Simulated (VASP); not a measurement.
A run of VASP 6.6.1 is set up as follows.

The input INCAR:

```
SYSTEM = Al4VN2
PREC = Accurate
ENCUT = 520
EDIFF = 1E-6
ISMEAR = 0
SIGMA = 0.1
LREAL = .FALSE.
LASPH = .TRUE.
NELM = 80
ALGO = Normal
ISIF = 2
LWAVE = .FALSE.
LCHARG = .FALSE.
GGA = PE
NBANDS = 26
```

The input KPOINTS:

```
regular mesh
0
G
  12 12 4
  0 0 0
```

The input POSCAR:

```
Al4VN2
1.0
    2.8749883913      0.0000000000      0.0000000000
   -1.4374941957      2.4898129824      0.0000000000
    0.0000000000      0.0000000000     11.8046416489
Al V N
4 1 2
Direct
    0.6666666667      0.3333333333      0.2045145552
    0.3333333333      0.6666666667      0.7954854448
    0.3333333333      0.6666666667      0.4032643636
    0.6666666667      0.3333333333      0.5967356364
    0.0000000000      0.0000000000      0.0000000000
    0.6666666667      0.3333333333      0.8867070163
    0.3333333333      0.6666666667      0.1132929837
```

Potentials or basis: VASP PAW PBE potentials, release 64 (Al, V_sv, N).

Launch:

```console
$ cat potpaw_PBE.64/Al/POTCAR potpaw_PBE.64/V_sv/POTCAR potpaw_PBE.64/N/POTCAR > POTCAR
$ mpirun -np 1 vasp_std > vasp.out
```

Task: Predict the pressure.

Result: 0.0 GPa.

Task: Predict the largest force.

Result: 0.041 eV/Å.

Task: Estimate the band gap on the k mesh.

Result: Zero (an odd number of electrons rules out a gap without spin polarisation).

Stress tensor (GPa, compression positive):
```
 0.06  0.00  0.00
 0.00  0.06  0.00
 0.00  0.00 -0.02
```

Caveat: the run has no spin polarisation. With open d or f shells a metallic result of PBE can be an artefact of self-interaction; +U or a hybrid may open a gap.

The PBE single point behind this (7 atoms in its input) took 4.6 min on one MPI rank of Intel Xeon 8259CL. The host was shared with other jobs.
